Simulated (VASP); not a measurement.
Here is a VASP 6.6.1 calculation.

Contents of INCAR:

```
SYSTEM = LiH
  ALGO = Normal
  EDIFF = 1E-6
  ENCUT = 520
  GGA = PS
  ISIF = 2
  ISMEAR = 0
  LASPH = .TRUE.
  LCHARG = .FALSE.
  LREAL = .FALSE.
  LWAVE = .FALSE.
  NBANDS = 24
  NELM = 60
  PREC = Accurate
  SIGMA = 0.05
```

Contents of KPOINTS:

```
k-points
0
G
  9 9 2
  0 0 0
```

The input POSCAR:

```
LiH
1.0
    1.9895719486     -1.9895719486      0.0000000000
    1.9895719486      0.0000000000     -1.9895719486
    8.5356380634      8.5356380634      8.5356380634
Li H
6 6
Direct
    1.0000000000      0.0000000000      0.3496350127
    0.3333333333      0.3333333333      0.1942416737
    0.6666666667      0.6666666667      0.5050283517
    1.0000000000      1.0000000000      0.8158150297
    0.3333333333      0.3333333333      0.6604216907
    0.6666666667      0.6666666667      0.0388483347
    0.6666666667      0.6666666667      0.2719383432
    0.0000000000      0.0000000000      0.1165450042
    0.3333333333      0.3333333333      0.4273316822
    0.6666666667      0.6666666667      0.7381183602
    1.0000000000      1.0000000000      0.5827250212
    0.3333333333      0.3333333333      0.8935116992
```

Potentials or basis: VASP PAW PBE potentials, release 64 (Li_sv, H).

Run with:

```bash
$ cat potpaw_PBE.64/Li_sv/POTCAR potpaw_PBE.64/H/POTCAR > POTCAR
$ mpirun -np 1 vasp_std > vasp.out
```

(1) Predict the largest force.

(2) Predict the band gap on the k mesh.

## Answers

(1) 1.101 eV/Å.

(2) 1.45 eV (least direct gap 1.53 eV).

Caveat: the cell differs from its parent crystal (the distance across one plane changed); the PAW data sets were made with another functional, which shifts forces and pressure a little.

A run of the PBEsol single point behind this (12 atoms in its input) needed 54 s of wall time on one MPI rank of Intel Xeon Platinum 8488C (Sapphire Rapids). The host was shared, so the time is rough.
